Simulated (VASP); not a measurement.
A run of VASP 6.6.1:

File INCAR:

```
SYSTEM = Ge
PREC = Accurate
ENCUT = 500
EDIFF = 1E-6
ISMEAR = 0
SIGMA = 0.1
LREAL = .FALSE.
LASPH = .TRUE.
NELM = 120
ALGO = Normal
ISIF = 2
LWAVE = .FALSE.
LCHARG = .FALSE.
GGA = CA
NBANDS = 36
GGA_COMPAT = .FALSE.
```

Contents of KPOINTS:

```
Automatic mesh
0
G
  10 8 10
  0 0 0
```

Contents of POSCAR:

```
Ge
1.0
    3.9776412617      0.0000000000      0.0000000000
    0.0000000000      5.6252342186      0.0000000000
    0.0000000000      0.0000000000      3.9746411175
Ge
4
Direct
    0.0000000000     -0.0000223846      0.0000000000
    0.5000000000      0.4999776154      0.5000000000
    0.0000000000      0.2500223846      0.5000000000
    0.5000000000      0.7500223846      0.0000000000
```

Potentials or basis: VASP PAW LDA potentials, release 64 (Ge_d).

Command:

```sh
$ cat potpaw_LDA.64/Ge_d/POTCAR > POTCAR
$ mpirun -np 1 vasp_std > vasp.out
```

Hardware: 1 thread of Oxide Virtual Turin-like Processor (shared host).

Estimate the wall time of this run.

Wall time 7.1 min on 1 thread of Oxide Virtual Turin-like Processor, on a shared host, peak memory 0.41 GiB. Counts: scf iterations 11, k points 180.
